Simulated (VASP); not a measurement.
# CaB6 (Pm-3m) in VASP: single point with PBE

Aim: the single point of CaB6 with PBE.

Program: VASP 6.6.1. These are calculated values, not measurements. Logs are shortened: lines on timing, memory, paths and dates and some standing lists are left out, and cuts for length are marked.

### 1 The cell of the first run

It takes space group Pm-3m (No. 221, cubic). The conventional cell has a = 4.068 Å, b = 4.068 Å, c = 4.068 Å, α = 90.00°, β = 90.00°, γ = 90.00°. Within 3.9 Å of Ca (site symmetry m-3m) lie 24 B at 3.00 Å. Within 2.2 Å of B (site symmetry 4mm) lie 5 B at 1.68 to 1.69 Å.

### 2 Single point, PBE

The input, INCAR:

```
SYSTEM = CaB6
PREC     = Accurate       ! precision mode
ENCUT    = 500            ! plane-wave cutoff, eV
EDIFF    = 1E-6           ! SCF threshold, eV
ISMEAR   = -1             ! smearing method
SIGMA    = 0.1            ! smearing width, eV
LREAL    = .FALSE.        ! projectors in reciprocal space
LASPH    = .TRUE.         ! aspherical terms in the spheres
NELM     = 120            ! most SCF steps
ALGO     = Normal         ! electronic algorithm
ISIF     = 2              ! what is computed and relaxed
LWAVE    = .FALSE.        ! write WAVECAR
LCHARG   = .TRUE.         ! write CHGCAR
GGA      = PE             ! functional
LELF     = .TRUE.         ! ELF
LVHAR    = .TRUE.       
NBANDS   = 23             ! bands
GGA_COMPAT= .FALSE.
```

The input, KPOINTS:

```
regular mesh
0
G
  8 8 8
  0 0 0
```

The input, POSCAR:

```
CaB6
1.0
    4.0679500000      0.0000000000      0.0000000000
    0.0000000000      4.0679500000      0.0000000000
    0.0000000000      0.0000000000      4.0679500000
Ca B
1 6
Direct
    0.5000000000      0.5000000000      0.5000000000
    0.2930000000      0.0000000000      0.0000000000
    0.0000000000      0.2930000000      0.0000000000
    0.7070000000      0.0000000000      0.0000000000
    0.0000000000      0.7070000000      0.0000000000
    0.0000000000      0.0000000000      0.2930000000
    0.0000000000      0.0000000000      0.7070000000
```

Potentials or basis: VASP PAW PBE potentials, release 64 (Ca_sv, B).

Launch:

```sh
> cat potpaw_PBE.64/Ca_sv/POTCAR potpaw_PBE.64/B/POTCAR > POTCAR
> mpirun -np 1 vasp_std > vasp.out
```

OUTCAR:

```text
SYSTEM = CaB6
   PREC = Accurate
   ENCUT = 500
   EDIFF = 1E-6
   ISMEAR = -1
   LREAL = .FALSE.
   LASPH = .TRUE.
   NELM = 120
   ISIF = 2
   GGA = PE

 ion  position               nearest neighbor table
   1  0.500  0.500  0.500-
   2  0.293  0.000  0.000-   4 1.68   3 1.69   5 1.69   6 1.69   7 1.69
   3  0.000  0.293  0.000-   5 1.68   4 1.69   2 1.69   6 1.69   7 1.69
   4  0.707  0.000  0.000-   2 1.68   3 1.69   5 1.69   6 1.69   7 1.69
   5  0.000  0.707  0.000-   3 1.68   2 1.69   4 1.69   6 1.69   7 1.69
   6  0.000  0.000  0.293-   7 1.68   3 1.69   4 1.69   5 1.69   2 1.69
   7  0.000  0.000  0.707-   6 1.68   3 1.69   4 1.69   5 1.69   2 1.69

  LATTYP: Found a simple cubic cell.
 ALAT       =     4.0679500000

  Lattice vectors:

 A1 = (   4.0679500000,   0.0000000000,   0.0000000000)
 A2 = (   0.0000000000,   4.0679500000,   0.0000000000)
 A3 = (   0.0000000000,   0.0000000000,   4.0679500000)

Analysis of symmetry for initial positions (statically):
=====================================================================
 Subroutine PRICEL returns:
 Original cell was already a primitive cell.

 Routine SETGRP: Setting up the symmetry group for a
 simple cubic supercell.

 Subroutine GETGRP returns: Found 48 space group operations
 (whereof 48 operations were pure point group operations)
 out of a pool of 48 trial point group operations.

The static configuration has the point symmetry O_h .

Analysis of symmetry for dynamics (positions and initial velocities):
=====================================================================
 Subroutine PRICEL returns:
 Original cell was already a primitive cell.

 Routine SETGRP: Setting up the symmetry group for a
 simple cubic supercell.

 Subroutine GETGRP returns: Found 48 space group operations
 (whereof 48 operations were pure point group operations)
 out of a pool of 48 trial point group operations.

The dynamic configuration has the point symmetry O_h .

 Subroutine INISYM returns: Found 48 space group operations
 (whereof 48 operations are pure point group operations),
 and found     1 'primitive' translations

----------------------------------------------------------------------------------------

                                     Primitive cell

  volume of cell :      67.3173

  direct lattice vectors                    reciprocal lattice vectors
     4.067950000  0.000000000  0.000000000     0.245824064  0.000000000  0.000000000
     0.000000000  4.067950000  0.000000000     0.000000000  0.245824064  0.000000000
     0.000000000  0.000000000  4.067950000     0.000000000  0.000000000  0.245824064

  length of vectors
     4.067950000  4.067950000  4.067950000     0.245824064  0.245824064  0.245824064

  position of ions in fractional coordinates (direct lattice)
     0.500000000  0.500000000  0.500000000
     0.293000000  0.000000000  0.000000000
     0.000000000  0.293000000  0.000000000
     0.707000000  0.000000000  0.000000000
     0.000000000  0.707000000  0.000000000
     0.000000000  0.000000000  0.293000000
     0.000000000  0.000000000  0.707000000

  ion indices of the primitive-cell ions
   primitive index   ion index
                 1           1
                 2           2
                 3           3
                 4           4
                 5           5
                 6           6
                 7           7

----------------------------------------------------------------------------------------

 KPOINTS: regular mesh

Automatic generation of k-mesh.
 Grid dimensions read from file:
 generate k-points for:    8    8    8

 Generating k-lattice:

  Cartesian coordinates                     Fractional coordinates (reciprocal lattice)
     0.030728008  0.000000000  0.000000000     0.125000000  0.000000000  0.000000000
     0.000000000  0.030728008  0.000000000     0.000000000  0.125000000  0.000000000
     0.000000000  0.000000000  0.030728008     0.000000000  0.000000000  0.125000000

  Length of vectors
     0.030728008  0.030728008  0.030728008

  Shift w.r.t. Gamma in fractional coordinates (k-lattice)
     0.000000000  0.000000000  0.000000000

 Subroutine IBZKPT returns following result:
 ===========================================

 Found     35 irreducible k-points:

 Following reciprocal coordinates:
            Coordinates               Weight
  0.000000  0.000000  0.000000      1.000000
  0.125000  0.000000  0.000000      6.000000
  0.250000  0.000000  0.000000      6.000000
  0.375000  0.000000  0.000000      6.000000
  0.500000  0.000000  0.000000      3.000000
  0.125000  0.125000  0.000000     12.000000
[... 16 lines left out ...]
  0.375000  0.375000  0.125000     24.000000
  0.500000  0.375000  0.125000     24.000000
 [... further k-points ...]
   k-points           NKPTS =     35   k-points in BZ     NKDIM =     35   number of bands    NBANDS=     23
   number of dos      NEDOS =    301   number of ions     NIONS =      7
   total plane-waves  NPLWV =  27000
   dimension x,y,z NGX =    30 NGY =   30 NGZ =   30
   dimension x,y,z NGXF=    60 NGYF=   60 NGZF=   60
   ions per type =               1   6
   NGX,Y,Z   is equivalent  to a cutoff of  12.26, 12.26, 12.26 a.u.
   NGXF,Y,Z  is equivalent  to a cutoff of  24.52, 24.52, 24.52 a.u.
 SYSTEM =  CaB6
   PREC   = accura    normal or accurate (medium, high low for compatibility)
   ISTART =      0    job   : 0-new  1-cont  2-samecut
   ICHARG =      2    charge: 1-file 2-atom 10-const
   ISPIN  =      1    spin polarized calculation?
   LNONCOLLINEAR =      F non collinear calculations
   LSORBIT =      F    spin-orbit coupling
   LASPH  =      T    aspherical Exc in radial PAW
   ENCUT  =  500.0 eV  36.75 Ry    6.06 a.u.   7.42  7.42  7.42*2*pi/ulx,y,z
   NELM   =    120;   NELMIN=  2; NELMDL= -5     # of ELM steps
   EDIFF  = 0.1E-05   stopping-criterion for ELM
   LREAL  =      F    real-space projection
   EDIFFG = 0.1E-04   stopping-criterion for IOM
   NSW    =      0    number of steps for IOM
   IBRION =     -1    ionic relax: 0-MD 1-quasi-New 2-CG
   NFREE  =      0    steps in history (QN), initial steepest desc. (CG)
   ISIF   =      2    stress and relaxation
   ISYM   =      2    0-nonsym 1-usesym 2-fastsym
   POTIM  = 0.5000    time-step for ionic-motion
   TEBEG  =    0.0;   TEEND  =   0.0 temperature during run
   PSTRESS=    0.0 pullay stress
   NELECT =      28.0000    total number of electrons
   NUPDOWN=      -1.0000    fix difference up-down
   EMIN   =  10.00;   EMAX   =-10.00  energy-range for DOS
   EFERMI =   0.00;   METHOD = LEGACY
   ISMEAR =    -1;   SIGMA  =   0.10  broadening in eV -4-tet -1-fermi 0-gaus
   EFERMI_NEDOS =   21; number of points for ismear=-14 and -15
   IALGO  =     38    algorithm
   IMIX   =      4    mixing-type and parameters
     AMIX     =   0.40;   BMIX     =  1.00
     AMIX_MAG =   1.60;   BMIX_MAG =  1.00
  volume/ion in A,a.u.               =       9.62        64.90
  Fermi-wavevector in a.u.,A,eV,Ry     =   1.222039  2.309320 20.318675  1.493380
  Thomas-Fermi vector in A             =   2.357200
   LORBIT       =      0    0 simple, 1 ext, 2 COOP (PROOUT), +10 PAW based schemes
   GGA     = PE    functional components
   LHFCALC =     F    Hartree Fock is set to
   AEXX    =    0.0000 exact exchange contribution
   IVDW    =     0    specifies the selected vdW correction
   LEPSILON=     F    determine dielectric tensor
   LRPA    =     F    only Hartree local field effects (RPA)
 non-spin polarized calculation
  energy-cutoff  :      500.00
  volume of cell :       67.32
 maximum number of plane-waves:      1743
 NGX is ok and might be reduce to    30

 number of electron      28.0000004 magnetization

 Free energy of the ion-electron system (eV)
  ---------------------------------------------------
  ext. energy  EPLUGINS =         0.00000000
  ---------------------------------------------------
  free energy    TOTEN  =       -44.74771628 eV

  energy without entropy =      -44.74373285  energy(sigma->0) =      -44.74572457

 E-fermi :   4.9656     XC(G=0): -10.7848

 val. band max:        4.8476052320   @ k =   0.5000   0.0000   0.0000
 cond. band min:       4.9660483446   @ k =   0.5000   0.0000   0.0000
 fundamental gap:      0.1184431126
 Fermi energy:         4.9655984382

 k-point     1 :       0.0000    0.0000    0.0000
  band No.  band energies     occupation
      1     -36.0070      2.00000
      2     -17.0001      2.00000
      3     -17.0001      2.00000
      4     -17.0001      2.00000
      5     -10.1021      2.00000
      6      -2.2127      2.00000
[... 15 lines left out ...]
     22       9.9147      0.00000
     23      11.4816      0.00000

 k-point     2 :       0.1250    0.0000    0.0000
  band No.  band energies     occupation
      1     -36.0065      2.00000
      2     -17.0113      2.00000
      3     -16.9988      2.00000
      4     -16.9988      2.00000
      5     -10.0539      2.00000
      6      -2.9321      2.00000
[... 15 lines left out ...]
     22       9.7902      0.00000
     23      10.9101      0.00000

 k-point     3 :       0.2500    0.0000    0.0000
  band No.  band energies     occupation
      1     -36.0054      2.00000
      2     -17.0382      2.00000
      3     -16.9957      2.00000
      4     -16.9957      2.00000
      5      -9.9309      2.00000
      6      -3.8117      2.00000
[... 15 lines left out ...]
     22      10.3551      0.00000
     23      10.8155      0.00000

 k-point     4 :       0.3750    0.0000    0.0000
  band No.  band energies     occupation
      1     -36.0043      2.00000
      2     -17.0648      2.00000
      3     -16.9926      2.00000
      4     -16.9926      2.00000
      5      -9.7966      2.00000
      6      -4.4369      2.00000
[... 15 lines left out ...]
     22      11.4577      0.00000
     23      11.5737      0.00000

 k-point     5 :       0.5000    0.0000    0.0000
  band No.  band energies     occupation
      1     -36.0038      2.00000
      2     -17.0757      2.00000
      3     -16.9913      2.00000
      4     -16.9913      2.00000
      5      -9.7369      2.00000
      6      -4.6639      2.00000
[... 15 lines left out ...]
     22      11.9911      0.00000
     23      11.9911      0.00000

 k-point     6 :       0.1250    0.1250    0.0000
  band No.  band energies     occupation
      1     -36.0061      2.00000
      2     -17.0111      2.00000
      3     -17.0086      2.00000
      4     -16.9976      2.00000
      5     -10.0086      2.00000
      6      -3.0684      2.00000
[... 15 lines left out ...]
     22      10.3587      0.00000
     23      11.0300      0.00000

 k-point     7 :       0.2500    0.1250    0.0000
  band No.  band energies     occupation
      1     -36.0050      2.00000
      2     -17.0364      2.00000
      3     -17.0062      2.00000
      4     -16.9945      2.00000
      5      -9.8934      2.00000
      6      -3.7587      2.00000
[... 353 lines left out ...]
     22      11.5966      0.00000
     23      11.9739      0.00000

 k-point    21 :       0.3750    0.2500    0.1250
  band No.  band energies     occupation
      1     -36.0023      2.00000
      2     -17.0549      2.00000
      3     -17.0254      2.00000
      4     -16.9982      2.00000
      5      -9.6667      2.00000
      6      -4.0733      2.00000
[... 15 lines left out ...]
     22      11.7158      0.00000
     23      12.2191      0.00000

 k-point    22 :       0.5000    0.2500    0.1250
  band No.  band energies     occupation
      1     -36.0019      2.00000
      2     -17.0650      2.00000
      3     -17.0237      2.00000
      4     -16.9968      2.00000
      5      -9.6234      2.00000
      6      -4.2684      2.00000
[... 15 lines left out ...]
     22      11.7010      0.00000
     23      12.4463      0.00000

 k-point    23 :       0.3750    0.3750    0.1250
  band No.  band energies     occupation
      1     -36.0012      2.00000
      2     -17.0505      2.00000
      3     -17.0482      2.00000
      4     -16.9950      2.00000
      5      -9.5891      2.00000
      6      -3.8888      2.00000
[... 15 lines left out ...]
     22      12.3440      0.00000
     23      12.9147      0.00000

 k-point    24 :       0.5000    0.3750    0.1250
  band No.  band energies     occupation
      1     -36.0008      2.00000
      2     -17.0592      2.00000
      3     -17.0471      2.00000
      4     -16.9937      2.00000
      5      -9.5552      2.00000
      6      -4.0048      2.00000
[... 15 lines left out ...]
     22      12.2596      0.00000
     23      12.9895      0.00000

 [... further k-points ...]
[... 5 lines left out ...]
  --------------------------------------------------------------------------------------
  -------------------------------------------------------------------------------------
  Total        5.1812540      5.1812540      5.1812540      0.0000000      0.0000000     -0.0000000
  in kB      123.3157772    123.3157772    123.3157772      0.0000000      0.0000000     -0.0000000
  external PRESSURE =     123.3157772 kB  Pullay stress =       0.0000000 kB

 VOLUME and BASIS-vectors are now :
 -----------------------------------------------------------------------------
  energy-cutoff  :      500.00
  volume of cell :       67.32
      direct lattice vectors                 reciprocal lattice vectors
     4.067950000  0.000000000  0.000000000     0.245824064  0.000000000  0.000000000
     0.000000000  4.067950000  0.000000000     0.000000000  0.245824064  0.000000000
     0.000000000  0.000000000  4.067950000     0.000000000  0.000000000  0.245824064

 POSITION                                       TOTAL-FORCE (eV/Angst)
 -----------------------------------------------------------------------------------
      2.03397      2.03397      2.03397         0.000000      0.000000      0.000000
      1.19191      0.00000      0.00000         1.921195     -0.000000     -0.000000
      0.00000      1.19191      0.00000         0.000000      1.921195     -0.000000
      2.87604      0.00000      0.00000        -1.921195      0.000000      0.000000
      0.00000      2.87604      0.00000         0.000000     -1.921195      0.000000
      0.00000      0.00000      1.19191         0.000000      0.000000      1.921195
      0.00000      0.00000      2.87604        -0.000000     -0.000000     -1.921195
 -----------------------------------------------------------------------------------
    total drift:                                0.000000      0.000000      0.000000

  FREE ENERGIE OF THE ION-ELECTRON SYSTEM (eV)
  ---------------------------------------------------
  free  energy   TOTEN  =       -44.7477162817 eV

  energy  without entropy=      -44.7437328521  energy(sigma->0) =      -44.74572457
```

Wall time 73 s (1 thread of Intel Xeon 8259CL, shared host); peak memory 0.19 GiB.

Results:

```yaml
Free_energy: -44.7477 eV
Pressure: 12.3 GPa
Largest_force: 1.921 eV/Å
Band_gap_on_the_k_mesh: 0.12 eV
```

Forces on the atoms (eV/Å):
```
Ca   0.000  0.000  0.000
B    1.921  0.000  0.000
B    0.000  1.921  0.000
B   -1.921  0.000  0.000
B    0.000 -1.921  0.000
B    0.000  0.000  1.921
B    0.000  0.000 -1.921
```

Caveat: the cell stands under pressure; forces of over 1 eV/Å act on the atoms, so gaps and moduli don't describe the material at rest. A k mesh can miss the band edges.
